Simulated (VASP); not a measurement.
# AcN (P6_3/mmc) in VASP: single point with LDA

Aim: the single point of AcN with LDA.

Program: VASP 6.6.1. These are calculated values, not measurements. Logs are shortened: lines on timing, memory, paths and dates and some standing lists are left out, and cuts for length are marked.

## 1. The cell of the first run

Symmetry: P6_3/mmc, No. 194, hexagonal system. The conventional cell has a = 3.725 Å, b = 3.725 Å, c = 6.531 Å, α = 90.00°, β = 90.00°, γ = 120.00°. Within 3.8 Å of Ac (site symmetry -3m) lie 6 N at 2.70 Å and 8 Ac at 3.27 to 3.72 Å. Within 4.0 Å of N (site symmetry -6m2) lie 6 Ac at 2.70 Å and 12 N at 3.72 to 3.91 Å.

## 2. Single point, LDA

Contents of POSCAR:

```
AcN
1.0
    3.7248247936      0.0000000000      0.0000000000
   -1.8624123968      3.2257928959      0.0000000000
    0.0000000000      0.0000000000      6.5314502823
Ac N
2 2
Direct
    0.0000000000      0.0000000000      0.0000000000
    0.0000000000      0.0000000000      0.5000000000
    0.3333333333      0.6666666667      0.2500000000
    0.6666666667      0.3333333333      0.7500000000
```

Contents of INCAR.step1:

```
SYSTEM = AcN
ALGO = Normal
EDIFF = 1E-7
ENCUT = 520
GGA = CA
ISIF = 2
ISMEAR = 0
LASPH = .TRUE.
LCHARG = .TRUE.
LMAXMIX = 6
LREAL = .FALSE.
LWAVE = .FALSE.
NBANDS = 24
NELM = 100
PREC = Accurate
SIGMA = 0.05
```

Contents of KPOINTS.step1:

```
k-points
0
G
  10 10 6
  0 0 0
```

Contents of INCAR.step2:

```
SYSTEM = AcN
ALGO = Normal
EDIFF = 1E-7
ENCUT = 520
GGA = CA
ICHARG = 11
ISIF = 2
ISMEAR = -5
LASPH = .TRUE.
LCHARG = .FALSE.
LMAXMIX = 6
LORBIT = 10
LREAL = .FALSE.
LWAVE = .FALSE.
NEDOS = 1001
NELM = 100
PREC = Accurate
SIGMA = 0.05
```

Contents of KPOINTS.step2:

```
k-points
0
G
  15 15 9
  0 0 0
```

Potentials or basis: VASP PAW LDA potentials, release 64 (Ac, N).

Started as:

```
$ cat potpaw_LDA.64/Ac/POTCAR potpaw_LDA.64/N/POTCAR > POTCAR
$ cp INCAR.step1 INCAR
$ cp KPOINTS.step1 KPOINTS
$ mpirun -np 1 vasp_std > vasp.out
$ cp INCAR.step2 INCAR
$ cp KPOINTS.step2 KPOINTS
$ mpirun -np 1 vasp_std > vasp.out
```

OUTCAR:

```text
SYSTEM = AcN
   EDIFF = 1E-7
   ENCUT = 520
   GGA = CA
   ICHARG = 11
   ISIF = 2
   ISMEAR = -5
   LASPH = .TRUE.
   LORBIT = 10
   LREAL = .FALSE.
   NELM = 100
   PREC = Accurate

 ion  position               nearest neighbor table
   1  0.000  0.000  0.000-   3 2.70   4 2.70   3 2.70   4 2.70   4 2.70   3 2.70   2 3.27   2 3.27

   2  0.000  0.000  0.500-   3 2.70   4 2.70   3 2.70   4 2.70   4 2.70   3 2.70   1 3.27   1 3.27

   3  0.333  0.667  0.250-   1 2.70   2 2.70   1 2.70   2 2.70   1 2.70   2 2.70
   4  0.667  0.333  0.750-   1 2.70   2 2.70   1 2.70   2 2.70   1 2.70   2 2.70

  LATTYP: Found a hexagonal cell.
 ALAT       =     3.7248247936
 C/A-ratio  =     1.7534919477

  Lattice vectors:

 A1 = (   3.7248247936,   0.0000000000,   0.0000000000)
 A2 = (  -1.8624123968,   3.2257928959,   0.0000000000)
 A3 = (   0.0000000000,   0.0000000000,   6.5314502823)

Analysis of symmetry for initial positions (statically):
=====================================================================
 Subroutine PRICEL returns:
 Original cell was already a primitive cell.

 Routine SETGRP: Setting up the symmetry group for a
 hexagonal supercell.

 Subroutine GETGRP returns: Found 24 space group operations
 (whereof 12 operations were pure point group operations)
 out of a pool of 24 trial point group operations.

The static configuration has the point symmetry D_3d.
 The point group associated with its full space group is D_6h.

Analysis of symmetry for dynamics (positions and initial velocities):
=====================================================================
 Subroutine PRICEL returns:
 Original cell was already a primitive cell.

 Routine SETGRP: Setting up the symmetry group for a
 hexagonal supercell.

 Subroutine GETGRP returns: Found 24 space group operations
 (whereof 12 operations were pure point group operations)
 out of a pool of 24 trial point group operations.

The dynamic configuration has the point symmetry D_3d.
 The point group associated with its full space group is D_6h.

 Subroutine INISYM returns: Found 24 space group operations
 (whereof 12 operations are pure point group operations),
 and found     1 'primitive' translations

----------------------------------------------------------------------------------------

                                     Primitive cell
[... 99 lines left out ...]
   EDIFFG = 0.1E-05   stopping-criterion for IOM
   NSW    =      0    number of steps for IOM
   IBRION =     -1    ionic relax: 0-MD 1-quasi-New 2-CG
   NFREE  =      0    steps in history (QN), initial steepest desc. (CG)
   ISIF   =      2    stress and relaxation
   ISYM   =      2    0-nonsym 1-usesym 2-fastsym
   POTIM  = 0.5000    time-step for ionic-motion
   TEBEG  =    0.0;   TEEND  =   0.0 temperature during run
   PSTRESS=    0.0 pullay stress
   NELECT =      32.0000    total number of electrons
   NUPDOWN=      -1.0000    fix difference up-down
   EMIN   =  10.00;   EMAX   =-10.00  energy-range for DOS
   EFERMI =   0.00;   METHOD = LEGACY
   ISMEAR =    -5;   SIGMA  =   0.05  broadening in eV -4-tet -1-fermi 0-gaus
   EFERMI_NEDOS =   21; number of points for ismear=-14 and -15
   IALGO  =     38    algorithm
   IMIX   =      4    mixing-type and parameters
     AMIX     =   0.40;   BMIX     =  1.00
     AMIX_MAG =   1.60;   BMIX_MAG =  1.00
  volume/ion in A,a.u.               =      19.62       132.40
  Fermi-wavevector in a.u.,A,eV,Ry     =   1.213969  2.294068 20.051179  1.473720
  Thomas-Fermi vector in A             =   2.349404
   LORBIT       =     10    0 simple, 1 ext, 2 COOP (PROOUT), +10 PAW based schemes
   GGA     = CA    functional components
   LHFCALC =     F    Hartree Fock is set to
   AEXX    =    0.0000 exact exchange contribution
   IVDW    =     0    specifies the selected vdW correction
   LEPSILON=     F    determine dielectric tensor
   LRPA    =     F    only Hartree local field effects (RPA)
 non-spin polarized calculation
 Fermi weights with tetrahedron method with Bloechl corrections
  energy-cutoff  :      520.00
  volume of cell :       78.48
 maximum number of plane-waves:      2132
 NGX is ok and might be reduce to    28

 number of electron      32.0000000 magnetization

 Free energy of the ion-electron system (eV)
  ---------------------------------------------------
  ext. energy  EPLUGINS =         0.00000000
  ---------------------------------------------------
  free energy    TOTEN  =       -31.41347174 eV

  energy without entropy =      -31.41347174  energy(sigma->0) =      -31.41347174

 E-fermi :   7.2202     XC(G=0): -11.2298

 val. band max:        7.2256968237   @ k =   0.3333   0.2667   0.0000
 cond. band min:       7.1897668373   @ k =   0.0000   0.0000   0.1111
 fundamental gap:     -0.0359299864
 Fermi energy:         7.2201642697

 k-point     1 :       0.0000    0.0000    0.0000
  band No.  band energies     occupation
      1     -26.9366      2.00000
      2     -26.6036      2.00000
      3      -9.5500      2.00000
      4      -6.0521      2.00000
      5      -6.0520      2.00000
      6      -5.5721      2.00000
[... 541 lines left out ...]
     19      10.7926      0.00000
     20      10.8409      0.00000

 [... further k-points ...]
[... 5 lines left out ...]
  --------------------------------------------------------------------------------------
  -------------------------------------------------------------------------------------
  Total        0.0922287      0.0922287      0.0558579      0.0000000     -0.0000000      0.0000000
  in kB        1.8828887      1.8828887      1.1403627      0.0000000     -0.0000000      0.0000000
  external PRESSURE =       1.6353801 kB  Pullay stress =       0.0000000 kB

 VOLUME and BASIS-vectors are now :
 -----------------------------------------------------------------------------
  energy-cutoff  :      520.00
  volume of cell :       78.48
      direct lattice vectors                 reciprocal lattice vectors
     3.724824794  0.000000000  0.000000000     0.268469003  0.155000651  0.000000000
    -1.862412397  3.225792896  0.000000000     0.000000000  0.310001303  0.000000000
     0.000000000  0.000000000  6.531450282     0.000000000  0.000000000  0.153105353

 POSITION                                       TOTAL-FORCE (eV/Angst)
 -----------------------------------------------------------------------------------
      0.00000      0.00000      0.00000        -0.000000      0.000000      0.000000
      0.00000      0.00000      3.26573         0.000000      0.000000      0.000000
     -0.00000      2.15053      1.63286        -0.000000      0.000000     -0.000000
      1.86241      1.07526      4.89859         0.000000     -0.000000      0.000000
 -----------------------------------------------------------------------------------
    total drift:                                0.000000     -0.000000     -0.000000

  FREE ENERGIE OF THE ION-ELECTRON SYSTEM (eV)
  ---------------------------------------------------
  free  energy   TOTEN  =       -31.4134717429 eV

  energy  without entropy=      -31.4134717429  energy(sigma->0) =      -31.41347174

 total charge

# of ion       s       p       d       f       tot
--------------------------------------------------
    1        2.082   5.544   0.607   0.205   8.437
    2        2.082   5.544   0.607   0.205   8.437
    3        1.243   2.331   0.000   0.000   3.574
    4        1.243   2.331   0.000   0.000   3.574
--------------------------------------------------
tot          6.650  15.749   1.214   0.409  24.022
```

OUTCAR.step1:

```text
SYSTEM = AcN
   EDIFF = 1E-7
   ENCUT = 520
   GGA = CA
   ISIF = 2
   ISMEAR = 0
[... 882 lines left out ...]
      0.00000      0.00000      0.00000         0.000000     -0.000000      0.000000
      0.00000      0.00000      3.26573         0.000000     -0.000000      0.000000
     -0.00000      2.15053      1.63286        -0.000000      0.000000      0.000000
      1.86241      1.07526      4.89859         0.000000     -0.000000     -0.000000
 -----------------------------------------------------------------------------------
    total drift:                                0.000000     -0.000000      0.000000

  FREE ENERGIE OF THE ION-ELECTRON SYSTEM (eV)
  ---------------------------------------------------
  free  energy   TOTEN  =       -31.4136495482 eV

  energy  without entropy=      -31.4129676337  energy(sigma->0) =      -31.41330859
```

OSZICAR.step1:

```text
N       E                     dE             d eps       ncg     rms          rms(c)
DAV:   1     0.342395355255E+03    0.34240E+03   -0.13063E+04  2688   0.127E+03
DAV:   2     0.139922175236E+02   -0.32840E+03   -0.31763E+03  3192   0.341E+02
DAV:   3    -0.347847396440E+02   -0.48777E+02   -0.46222E+02  4928   0.120E+02
DAV:   4    -0.371075856042E+02   -0.23228E+01   -0.23048E+01  4080   0.263E+01
DAV:   5    -0.372053569728E+02   -0.97771E-01   -0.97714E-01  4672   0.486E+00    0.270E+01
DAV:   6    -0.317288717753E+02    0.54765E+01   -0.39967E+01  3384   0.294E+01    0.244E+01
DAV:   7    -0.315106951838E+02    0.21818E+00   -0.58504E+00  3896   0.142E+01    0.146E+01
DAV:   8    -0.314691836765E+02    0.41512E-01   -0.10835E+00  3504   0.524E+00    0.169E+00
DAV:   9    -0.314117719306E+02    0.57412E-01   -0.23945E-01  3864   0.260E+00    0.499E-01
DAV:  10    -0.314140589373E+02   -0.22870E-02   -0.22446E-02  4008   0.807E-01    0.204E-01
DAV:  11    -0.314137816381E+02    0.27730E-03   -0.40207E-03  3992   0.307E-01    0.892E-02
DAV:  12    -0.314136607023E+02    0.12094E-03   -0.53126E-04  3984   0.140E-01    0.524E-02
DAV:  13    -0.314136514116E+02    0.92907E-05   -0.11420E-04  3928   0.590E-02    0.165E-02
DAV:  14    -0.314136497833E+02    0.16283E-05   -0.17785E-05  4008   0.231E-02    0.634E-03
DAV:  15    -0.314136495842E+02    0.19911E-06   -0.37027E-06  4736   0.102E-02    0.201E-03
DAV:  16    -0.314136495482E+02    0.35992E-07   -0.35966E-07  3376   0.418E-03
   1 F= -.31413650E+02 E0= -.31413309E+02  d E =-.681914E-03
```

Wall time 3.3 min (1 thread of Intel Xeon Platinum 8488C (Sapphire Rapids), shared host); peak memory 0.34 GiB.

Results:

```yaml
Valence_electrons_inside_the_program's_atomic_spheres: Ac 8.44; N 3.57
```

Levels at points of the mesh, in eV from the Fermi level:
```
           k point  band 14  band 15  band 16  band 17  band 18  band 19
(0.00, 0.00, 0.00)    -0.93    -0.93    -0.87    -0.21     2.49     3.23
```

Caveat: spin-orbit coupling is left out, which moves the levels of the heavy elements.
